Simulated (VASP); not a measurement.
# Mg5Te3 (I4/mmm) in VASP: a series of runs

The runs below take Mg5Te3 through single point, with PBE.

All numbers are computed with VASP 6.6.1; they aren't measurements. Logs are shortened: lines on timing, memory, paths and dates and some standing lists are left out, and cuts for length are marked.

### 1 The cell of the first run

Symmetry: I4/mmm, No. 139, tetragonal system. Conventional cell: a = 8.293 Å, b = 8.293 Å, c = 11.758 Å, α = 90.00°, β = 90.00°, γ = 90.00°. Within 3.9 Å of Mg (site symmetry 2/m) lie 2 Te at 2.94 Å. Within 3.6 Å of Mg (site symmetry 4/mmm) lie 2 Te at 2.74 Å. Within 4.2 Å of Te (site symmetry 4/mmm) lie 2 Te at 3.14 Å and 8 Mg at 4.15 Å. Te (site symmetry 4mm) has 5 Mg at 2.74 to 2.94 Å and 1 Te at 3.14 Å within 3.6 Å.

The cell was generated, and may not be a known phase.

### 2 Single point, PBE

INCAR

```
SYSTEM = Mg5Te3
  PREC = Accurate
  ENCUT = 600
  EDIFF = 1E-6
  ISMEAR = 0
  SIGMA = 0.2
  LREAL = .False.
  LASPH = .True.
  NELM = 120
  ALGO = Normal
  ISIF = 2
  LWAVE = .False.
  LCHARG = .False.
  GGA = PE
  NBANDS = 24
  GGA_COMPAT = .False.
```

KPOINTS

```
Automatic mesh
0
Gamma
  3 3 3
  0 0 0
```

POSCAR

```
Mg5Te3
1.0
   -4.1464856409      4.1464856409      5.8788105695
    4.1464856409     -4.1464856409      5.8788105695
    4.1464856409      4.1464856409     -5.8788105695
Mg Te
5 3
Direct
    0.5000000000      0.5000000000      0.5000000000
    0.0000000000      0.0000000000      0.5000000000
    0.5000000000      0.0000000000      0.0000000000
    0.0000000000      0.5000000000      0.0000000000
    0.5000000000      0.5000000000      0.0000000000
    0.0000000000      0.0000000000      0.0000000000
    0.7327665768      0.7327665768      0.0000000000
    0.2672334232      0.2672334232      0.0000000000
```

Potentials or basis: VASP PAW PBE potentials, release 64 (Mg, Te).

Command:

```console
$ cat potpaw_PBE.64/Mg/POTCAR potpaw_PBE.64/Te/POTCAR > POTCAR
$ mpirun -np 1 vasp_std > vasp.out
```

OUTCAR:

```text
SYSTEM = Mg5Te3
   PREC = Accurate
   ENCUT = 600
   EDIFF = 1E-6
   ISMEAR = 0
   LREAL = .False.
   LASPH = .True.
   NELM = 120
   ISIF = 2
   GGA = PE

 ion  position               nearest neighbor table
   1  0.500  0.500  0.500-   7 2.94   8 2.94
   2  0.000  0.000  0.500-   8 2.94   7 2.94
   3  0.500  0.000  0.000-   7 2.94   8 2.94
   4  0.000  0.500  0.000-   7 2.94   8 2.94
   5  0.500  0.500  0.000-   7 2.74   8 2.74
   6  0.000  0.000  0.000-   7 3.14   8 3.14
   7  0.733  0.733  0.000-   5 2.74   3 2.94   4 2.94   2 2.94   1 2.94   6 3.14
   8  0.267  0.267  0.000-   5 2.74   3 2.94   4 2.94   1 2.94   2 2.94   6 3.14

  LATTYP: Found a body centered tetragonal cell.
 ALAT       =     8.2929712818
 C/A-ratio  =     1.4177814850

  Lattice vectors:

 A1 = (  -4.1464856409,   4.1464856409,   5.8788105695)
 A2 = (   4.1464856409,  -4.1464856409,   5.8788105695)
 A3 = (   4.1464856409,   4.1464856409,  -5.8788105695)

Analysis of symmetry for initial positions (statically):
=====================================================================
 Subroutine PRICEL returns:
 Original cell was already a primitive cell.

 Routine SETGRP: Setting up the symmetry group for a
 body centered tetragonal supercell.

 Subroutine GETGRP returns: Found 16 space group operations
 (whereof 16 operations were pure point group operations)
 out of a pool of 16 trial point group operations.

The static configuration has the point symmetry D_4h.

Analysis of symmetry for dynamics (positions and initial velocities):
=====================================================================
 Subroutine PRICEL returns:
 Original cell was already a primitive cell.

 Routine SETGRP: Setting up the symmetry group for a
 body centered tetragonal supercell.

 Subroutine GETGRP returns: Found 16 space group operations
 (whereof 16 operations were pure point group operations)
 out of a pool of 16 trial point group operations.

The dynamic configuration has the point symmetry D_4h.

 Subroutine INISYM returns: Found 16 space group operations
 (whereof 16 operations are pure point group operations),
 and found     1 'primitive' translations

----------------------------------------------------------------------------------------

                                     Primitive cell

  volume of cell :     404.3056

  direct lattice vectors                    reciprocal lattice vectors
    -4.146485641  4.146485641  5.878810569     0.000000000  0.120584042  0.085051218
     4.146485641 -4.146485641  5.878810569     0.120584042  0.000000000  0.085051218
     4.146485641  4.146485641 -5.878810569     0.120584042  0.120584042  0.000000000

  length of vectors
     8.303439050  8.303439050  8.303439050     0.147560906  0.147560906  0.170531588

  position of ions in fractional coordinates (direct lattice)
     0.500000000  0.500000000  0.500000000
     1.000000000  1.000000000  0.500000000
     0.500000000  0.000000000  0.000000000
     0.000000000  0.500000000  0.000000000
     0.500000000  0.500000000  0.000000000
     0.000000000  0.000000000  0.000000000
     0.732766577  0.732766577  0.000000000
     0.267233423  0.267233423  0.000000000

  ion indices of the primitive-cell ions
   primitive index   ion index
                 1           1
                 2           2
                 3           3
                 4           4
                 5           5
                 6           6
                 7           7
                 8           8

----------------------------------------------------------------------------------------

 KPOINTS: Automatic mesh

Automatic generation of k-mesh.
 Grid dimensions read from file:
 generate k-points for:    3    3    3

 Generating k-lattice:

  Cartesian coordinates                     Fractional coordinates (reciprocal lattice)
     0.000000000  0.040194681  0.028350406     0.333333333  0.000000000 -0.000000000
     0.040194681  0.000000000  0.028350406     0.000000000  0.333333333 -0.000000000
     0.040194681  0.040194681  0.000000000     0.000000000  0.000000000  0.333333333

  Length of vectors
     0.049186969  0.049186969  0.056843863

  Shift w.r.t. Gamma in fractional coordinates (k-lattice)
     0.000000000  0.000000000  0.000000000

 Subroutine IBZKPT returns following result:
 ===========================================

 Found      6 irreducible k-points:

 Following reciprocal coordinates:
            Coordinates               Weight
  0.000000  0.000000  0.000000      1.000000
  0.333333  0.000000  0.000000      8.000000
  0.333333  0.333333  0.000000      8.000000
 -0.333333  0.333333  0.000000      4.000000
 -0.333333  0.333333  0.333333      4.000000
 -0.333333 -0.333333  0.333333      2.000000
   k-points           NKPTS =      6   k-points in BZ     NKDIM =      6   number of bands    NBANDS=     24
   number of dos      NEDOS =    301   number of ions     NIONS =      8
   total plane-waves  NPLWV = 343000
   dimension x,y,z NGX =    70 NGY =   70 NGZ =   70
   dimension x,y,z NGXF=   140 NGYF=  140 NGZF=  140
   ions per type =               5   3
   NGX,Y,Z   is equivalent  to a cutoff of  14.01, 14.01, 14.01 a.u.
   NGXF,Y,Z  is equivalent  to a cutoff of  28.03, 28.03, 28.03 a.u.
 SYSTEM =  Mg5Te3
   PREC   = accura    normal or accurate (medium, high low for compatibility)
   ISTART =      0    job   : 0-new  1-cont  2-samecut
   ICHARG =      2    charge: 1-file 2-atom 10-const
   ISPIN  =      1    spin polarized calculation?
   LNONCOLLINEAR =      F non collinear calculations
   LSORBIT =      F    spin-orbit coupling
   LASPH  =      T    aspherical Exc in radial PAW
   ENCUT  =  600.0 eV  44.10 Ry    6.64 a.u.  16.58 16.58 16.58*2*pi/ulx,y,z
   NELM   =    120;   NELMIN=  2; NELMDL= -5     # of ELM steps
   EDIFF  = 0.1E-05   stopping-criterion for ELM
   LREAL  =      F    real-space projection
   EDIFFG = 0.1E-04   stopping-criterion for IOM
   NSW    =      0    number of steps for IOM
   IBRION =     -1    ionic relax: 0-MD 1-quasi-New 2-CG
   NFREE  =      0    steps in history (QN), initial steepest desc. (CG)
   ISIF   =      2    stress and relaxation
   ISYM   =      2    0-nonsym 1-usesym 2-fastsym
   POTIM  = 0.5000    time-step for ionic-motion
   TEBEG  =    0.0;   TEEND  =   0.0 temperature during run
   PSTRESS=    0.0 pullay stress
   NELECT =      28.0000    total number of electrons
   NUPDOWN=      -1.0000    fix difference up-down
   EMIN   =  10.00;   EMAX   =-10.00  energy-range for DOS
   EFERMI =   0.00;   METHOD = LEGACY
   ISMEAR =     0;   SIGMA  =   0.20  broadening in eV -4-tet -1-fermi 0-gaus
   EFERMI_NEDOS =   21; number of points for ismear=-14 and -15
   IALGO  =     38    algorithm
   IMIX   =      4    mixing-type and parameters
     AMIX     =   0.40;   BMIX     =  1.00
     AMIX_MAG =   1.60;   BMIX_MAG =  1.00
  volume/ion in A,a.u.               =      50.54       341.05
  Fermi-wavevector in a.u.,A,eV,Ry     =   0.672291  1.270447  6.149504  0.451976
  Thomas-Fermi vector in A             =   1.748367
   LORBIT       =      0    0 simple, 1 ext, 2 COOP (PROOUT), +10 PAW based schemes
   GGA     = PE    functional components
   LHFCALC =     F    Hartree Fock is set to
   AEXX    =    0.0000 exact exchange contribution
   IVDW    =     0    specifies the selected vdW correction
   LEPSILON=     F    determine dielectric tensor
   LRPA    =     F    only Hartree local field effects (RPA)
 non-spin polarized calculation
 Gauss-broadening in eV      SIGMA  =   0.20
  energy-cutoff  :      600.00
  volume of cell :      404.31
 maximum number of plane-waves:     13539
 NGX is ok and might be reduce to    70

 number of electron      27.9999999 magnetization

 Free energy of the ion-electron system (eV)
  ---------------------------------------------------
  ext. energy  EPLUGINS =         0.00000000
  ---------------------------------------------------
  free energy    TOTEN  =       -13.86147018 eV

  energy without entropy =      -13.78348063  energy(sigma->0) =      -13.82247540

 E-fermi :   1.0870     XC(G=0):  -6.2823

 val. band max:        1.0178795943   @ k =  -0.3333   0.3333   0.3333
 cond. band min:       1.1042324731   @ k =   0.3333   0.0000   0.0000
 fundamental gap:      0.0863528787
 Fermi energy:         1.0869610881

 k-point     1 :       0.0000    0.0000    0.0000
  band No.  band energies     occupation
      1     -11.2977      2.00000
      2     -11.0505      2.00000
      3      -9.0002      2.00000
      4      -3.5854      2.00000
      5      -3.5788      2.00000
      6      -3.5788      2.00000
[... 16 lines left out ...]
     23       4.1433      0.00000
     24       4.1433      0.00000

 k-point     2 :       0.3333    0.0000    0.0000
  band No.  band energies     occupation
      1     -11.2520      2.00000
      2     -11.1017      2.00000
      3      -8.9912      2.00000
      4      -3.9311      2.00000
      5      -3.5090      2.00000
      6      -3.4730      2.00000
[... 16 lines left out ...]
     23       3.9949      0.00000
     24       4.4969      0.00000

 k-point     3 :       0.3333    0.3333    0.0000
  band No.  band energies     occupation
      1     -11.2317      2.00000
      2     -11.1217      2.00000
      3      -8.9934      2.00000
      4      -3.9218      2.00000
      5      -3.7880      2.00000
      6      -3.5674      2.00000
[... 16 lines left out ...]
     23       3.6452      0.00000
     24       3.8870      0.00000

 k-point     4 :      -0.3333    0.3333    0.0000
  band No.  band energies     occupation
      1     -11.2703      2.00000
      2     -11.0777      2.00000
      3      -9.0044      2.00000
      4      -3.6879      2.00000
      5      -3.6593      2.00000
      6      -3.5532      2.00000
[... 16 lines left out ...]
     23       3.2949      0.00000
     24       4.0118      0.00000

 k-point     5 :      -0.3333    0.3333    0.3333
  band No.  band energies     occupation
      1     -11.2435      2.00000
      2     -11.1054      2.00000
      3      -9.0091      2.00000
      4      -3.6274      2.00000
      5      -3.5891      2.00000
      6      -3.5249      2.00000
[... 16 lines left out ...]
     23       3.1428      0.00000
     24       3.7724      0.00000

 k-point     6 :      -0.3333   -0.3333    0.3333
  band No.  band energies     occupation
      1     -11.2205      2.00000
      2     -11.1334      2.00000
      3      -8.9959      2.00000
      4      -3.9167      2.00000
      5      -3.7039      2.00000
      6      -3.7039      2.00000
[... 16 lines left out ...]
     23       3.9189      0.00000
     24       3.9189      0.00000

------------------------ aborting loop because EDIFF is reached ----------------------------------------

  FORCE on cell =-STRESS in cart. coord.  units (eV):
  Direction    XX          YY          ZZ          XY          YZ          ZX
  --------------------------------------------------------------------------------------
  -------------------------------------------------------------------------------------
  Total       -0.5980591     -0.5980591      1.4218800      0.0000000     -0.0000000      0.0000000
  in kB       -2.3699810     -2.3699810      5.6346082      0.0000000     -0.0000000      0.0000000
  external PRESSURE =       0.2982154 kB  Pullay stress =       0.0000000 kB

 VOLUME and BASIS-vectors are now :
 -----------------------------------------------------------------------------
  energy-cutoff  :      600.00
  volume of cell :      404.31
      direct lattice vectors                 reciprocal lattice vectors
    -4.146485641  4.146485641  5.878810569     0.000000000  0.120584042  0.085051218
     4.146485641 -4.146485641  5.878810569     0.120584042  0.000000000  0.085051218
     4.146485641  4.146485641 -5.878810569     0.120584042  0.120584042  0.000000000

 POSITION                                       TOTAL-FORCE (eV/Angst)
 -----------------------------------------------------------------------------------
      2.07324      2.07324      2.93941        -0.000000     -0.000000     -0.000000
      2.07324      2.07324     -2.93941        -0.000000     -0.000000     -0.000000
     -2.07324      2.07324      2.93941        -0.000000     -0.000000     -0.000000
      2.07324     -2.07324      2.93941        -0.000000     -0.000000     -0.000000
      0.00000      0.00000      5.87881        -0.000000     -0.000000     -0.000000
      0.00000      0.00000      0.00000        -0.000000     -0.000000     -0.000000
      0.00000      0.00000      8.61559         0.000000      0.000000     -0.008391
      0.00000      0.00000      3.14203        -0.000000     -0.000000      0.008391
 -----------------------------------------------------------------------------------
    total drift:                                0.000000      0.000000     -0.000000

  FREE ENERGIE OF THE ION-ELECTRON SYSTEM (eV)
  ---------------------------------------------------
  free  energy   TOTEN  =       -13.8614701786 eV

  energy  without entropy=      -13.7834806281  energy(sigma->0) =      -13.82247540
```

Run time: 3.2 min. Hardware: 1 thread of Intel Xeon (Emerald Rapids), shared host; peak memory 0.69 GiB.

What came out:

- Free energy: -13.8615 eV
- Pressure: 0.0 GPa
- Largest force: 0.008 eV/Å
- Band gap on the k mesh: zero (bands 14 and 15 overlap by 0.65 eV)

Forces on the atoms (eV/Å):
```
Mg   0.000  0.000  0.000
Mg   0.000  0.000  0.000
Mg   0.000  0.000  0.000
Mg   0.000  0.000  0.000
Mg   0.000  0.000  0.000
Te   0.000  0.000  0.000
Te   0.000  0.000 -0.008
Te   0.000  0.000  0.008
```

Caveat: semilocal functionals underestimate gaps, and a narrow one can read as zero; spin-orbit coupling is left out, which moves the levels of the heavy elements.

(Part 1 of 2 ends here.)

The gap in the log of VASP goes by the Fermi energy; the results here count the filled bands.